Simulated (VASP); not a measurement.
Write the native input for VASP 6.6.1 that does the following.

```
Task                   : single point
Functional             : PBEsol
Potentials or basis    : VASP PAW PBE potentials, release 64 (Zn, C)
Cutoff                 : 600 eV
k mesh                 : 8 × 8 × 8
Occupations            : gaussian, width 0.01 eV
Spin                   : no spin polarisation
Dipole correction      : no
Further INCAR settings : ALGO = Normal; EDIFF = 1e-06; NBANDS = 17
```

The structure of ZnC2 lies in POSCAR:

```
ZnC2
1.0
   -1.6079115288      1.6079115288      2.5365664189
    1.6079115288     -1.6079115288      2.5365664189
    1.6079115288      1.6079115288     -2.5365664189
Zn C
1 2
Direct
    0.0000000000      0.0000000000      0.0000000000
    0.6224963699      0.6224963699      0.0000000000
    0.3775036301      0.3775036301      0.0000000000
```

One way to write it, as run:

INCAR

```
  ALGO = Normal
  EDIFF = 1E-6
  ENCUT = 600
  GGA = PS
  GGA_COMPAT = F
  ISIF = 2
  ISMEAR = 0
  LASPH = T
  LCHARG = T
  LELF = T
  LREAL = F
  LVHAR = T
  LWAVE = F
  NBANDS = 17
  NELM = 120
  PREC = Accurate
  SIGMA = 0.01
```

KPOINTS

```
k-points
0
Gamma
  8 8 8
```

Potentials or basis: VASP PAW PBE potentials, release 64 (Zn, C).

Launch:

```bash
$ cat potpaw_PBE.64/Zn/POTCAR potpaw_PBE.64/C/POTCAR > POTCAR
$ mpirun -np 1 vasp_std > vasp.out
```

Results of the run:

The pressure is 42.9 GPa. The largest force is 0.121 eV/Å and the band gap on the k mesh is 0.32 eV (least direct gap 2.59 eV).

Caveat: the cell stands under pressure; the PAW data sets were made with another functional, which shifts forces and pressure a little.

It took 42 s on 1 thread of Intel Xeon 8481C (shared host), peak memory 0.17 GiB.
